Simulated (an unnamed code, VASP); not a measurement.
## Two plane-wave programs on Sc

```
Sc
1.0
     3.22691    0.00000    0.00000
    -1.61345    2.79458    0.00000
     0.00000    0.00000    5.00943
Sc
2
Cartesian
  0.0000 1.8631 1.2524
  1.6135 0.9315 3.7571
```

Alike in both runs: task single point; functional LDA; k mesh 11 × 11 × 6; occupations fermi-dirac, width 0.6 eV; no spin polarisation.

|  | VASP | unnamed code |
| --- | --- | --- |
| version | VASP 6.6.1 | unnamed code |
| potentials or method | VASP PAW LDA potentials, release 64 (Sc_sv), cutoff 500 eV | plane waves (420 eV) with PAW, scalar-relativistic |
| valence electrons in the cell | 22 | 22 |

The unnamed code gave:

* pressure (GPa): 4.2
* traceless stress, the component that is largest in VASP (GPa): 1.88

Question: Which values does VASP return?

Answer: Pressure (GPa): 4.3; traceless stress, the component that is largest in VASP (GPa): 1.88.

LDA's correlation is that of Perdew and Zunger in VASP and of Perdew and Wang (1992) in the unnamed code.

Cost of the runs:

- unnamed code: 1.1 s of wall time on 2 threads of an Arm Neoverse V2, started by `dft run input.yaml --threads 2 --pin off --max-ram 5120MiB --backend cpu --events-out ev --progress --plain --runs-dir out`.

Each time is that of a single run on a host shared with other jobs, which can slow it. A run may also have computed things that aren't shown. The unnamed code was a development build. These times show the scale of the cost.
